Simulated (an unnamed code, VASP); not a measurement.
**Sb3Se: VASP beside the unnamed code**

The input INCAR:

```
  ALGO = Normal
  EDIFF = 1E-6
  EDIFFG = -0.04
  ENCUT = 600
  GGA = PE
  IBRION = 2
  ISIF = 3
  ISMEAR = 0
  LASPH = True
  LCHARG = False
  LREAL = False
  LWAVE = False
  NELM = 60
  NSW = 90
  PREC = Accurate
  SIGMA = 0.1
```

Contents of KPOINTS:

```
k-points
0
Gamma
  4 4 4
```

File POSCAR:

```
Sb3Se
1.0
    0.0000000000      4.2147431100      4.2147431100
    4.2147431100      0.0000000000      4.2147431100
    4.2147431100      4.2147431100      0.0000000000
Sb Se
3 1
Direct
    0.5000000000      0.5000000000      0.5000000000
    0.7500000000      0.7500000000      0.7500000000
    0.2500000000      0.2500000000      0.2500000000
    0.0000000000      0.0000000000      0.0000000000
```

Input for the unnamed code:

```yaml
crystal:
  lattice:
    - [0.0, 4.21474311, 4.21474311]
    - [4.21474311, 0.0, 4.21474311]
    - [4.21474311, 4.21474311, 0.0]
  atoms:
    - { symbol: Sb, position: [0.5, 0.5, 0.5] }
    - { symbol: Sb, position: [0.75, 0.75, 0.75] }
    - { symbol: Sb, position: [0.25, 0.25, 0.25] }
    - { symbol: Se, position: [0.0, 0.0, 0.0] }
basis:
  ecutwfc: 420
kpoints:
  mp_grid: { grid: [4, 4, 4] }
hamiltonian:
  xc: pbe
scf:
  occupations: { method: gaussian, width: 0.1 }
  lower_state_search: "off"
output:
  forces: true
  stress: true
  eigenvalues: true
relax:
  adjacent_minimum: "off"
  f_tol: 0.04
  max_steps: 70
  cell: { stress_tol: 0.4 }
```

Change from the starting cell: species swapped into the SmMg3 type (Fm-3m, No. 225).

Alike in both runs: task relaxation of cell and atoms; functional PBE; k mesh 4 × 4 × 4; occupations gaussian, width 0.1 eV; no spin polarisation.

```csv
,VASP,unnamed code
version,VASP 6.6.1,unnamed code
potentials or method,"VASP PAW PBE potentials, release 64 (Sb, Se)","scalar-relativistic, plane waves, PAW"
plane-wave cutoff (eV),600,420
valence electrons in the cell,21,61
```

|  | VASP | unnamed code | unnamed code less VASP |
| --- | --- | --- | --- |
| gap on the k mesh at the Fermi level, each at its own relaxed structure (eV) | none | none | - |
| relaxed volume (Å³/atom) | 25.61 | 25.80 | +0.183 |
| relaxed length of the cell vector where the two differ most in proportion (Å) | 5.252 | 5.265 | +0.0125 |

A gap of «none» marks a metal or a gap that the smearing closes. VASP's potentials hold 21 valence electrons a cell and the unnamed code's 61, so a difference there can come from the potentials and not from the codes.

Neither program's run includes spin-orbit coupling. Noted on VASP's run: the volume moved by over 15 %.

Cost of the runs:

- unnamed code: 18 s of wall time on 1 thread of an Arm Neoverse V1, started by `dft run input.yaml --threads 1 --pin off --max-ram 2560MiB --backend cpu --events-out ev --progress --plain --runs-dir out`.

Each run was timed once on a shared host, so it is rough. The unnamed code's time covers its whole relaxation, of 6 steps. The unnamed code was a development build. These times show the scale of the cost.
